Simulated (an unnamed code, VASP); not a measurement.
**One calculation of W, two programs**

```
W
1.0
     3.18356    0.00000    0.00000
     0.00000    3.18356    0.00000
     0.00000    0.00000   24.55068
W
7
Direct
  0.50000 0.50000 0.31191
  0.00000 0.00000 0.36953
  0.50000 0.50000 0.43577
  0.00000 0.00000 0.50000
  0.50000 0.50000 0.56423
  0.00000 0.00000 0.63047
  0.50000 0.50000 0.68809
```

Alike in both runs: functional PBE; k mesh 11 × 11 × 1; occupations gaussian, width 0.1 eV; no spin polarisation.

The unnamed code relaxed the structure, and its values are those at the end. VASP's run is a single point on that final structure, the one shown.

```csv
,VASP,unnamed code
version,VASP 6.6.1,unnamed code
potentials or method,"VASP PAW PBE potentials, release 64 (W_sv)","scalar-relativistic, plane waves, PAW"
plane-wave cutoff (eV),520,420
valence electrons in the cell,98,98
```

|  | VASP | unnamed code | unnamed code less VASP |
| --- | --- | --- | --- |
| gap on the k mesh at the Fermi level (eV) | none | none | - |
| rms of the force components (eV/Å) | 0.015 | 0.001 | -0.0135 |

A gap of «none» marks a metal or a gap that the smearing closes. The functional is the same, so the differences come from potentials, cutoffs and numerics. The unnamed code's warnings: xc potential rough in thin density.

Neither program's run includes spin-orbit coupling.

Cost of the runs:

- unnamed code: 226 s of wall time on 1 thread of a virtual AMD Turin (Zen 5), started by `dft run input.yaml --threads 1 --pin off --max-ram 2560MiB --backend cpu --events-out ev --progress --plain --runs-dir out`.

Each run was timed once on a host shared with other jobs, which can slow it. The unnamed code's time covers its whole relaxation, of 6 steps. The unnamed code was a development build.
